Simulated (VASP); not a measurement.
Here is a VASP 6.6.1 calculation.

Contents of INCAR:

```
PREC = Accurate
ENCUT = 520
EDIFF = 1E-8
ISMEAR = -1
SIGMA = 0.03
LREAL = False
LASPH = True
NELM = 120
ALGO = Normal
ISIF = 2
LWAVE = False
LCHARG = False
GGA = PE
LEFG = True
NBANDS = 11
GGA_COMPAT = False
```

Contents of KPOINTS:

```
Automatic mesh
0
Gamma
  14 14 14
```

File POSCAR:

```
AlN
1.0
    0.0000000000      2.0201595350      2.0657831516
    2.0201595350      0.0000000000      2.0657831516
    2.0201595350      2.0201595350      0.0000000000
Al N
1 1
Direct
    0.0000000000      0.0000000000      0.0000000000
    0.5000000000      0.5000000000      0.5000000000
```

Potentials or basis: VASP PAW PBE potentials, release 64 (Al, N).

Run with:

```console
$ cat potpaw_PBE.64/Al/POTCAR potpaw_PBE.64/N/POTCAR > POTCAR
$ mpirun -np 1 vasp_std > vasp.out
```

Q: Predict the band gap on the k mesh.

A: 4.25 eV (least direct gap 5.28 eV).

Q: What does it give for the pressure?

A: 0.0 GPa.

Electric field gradients, principal values (V/Å²):
| atom | least | middle | greatest (by size) |
| --- | --- | --- | --- |
| 1 Al | -3.973 | -3.973 | 7.946 |
| 2 N | -1.257 | -1.258 | 2.515 |

Caveat: the stress differs along the axes, from -4 to 2 GPa; without QUAD_EFG the Cq values of the log hold for a quadrupole moment of 1 mb, not for the nuclei. A k mesh can miss the band edges.

Run time: the VASP run behind this (2 atoms in its input) took 26 s of wall time on one MPI rank of Intel Xeon Platinum 8488C (Sapphire Rapids). The host was shared with other jobs.
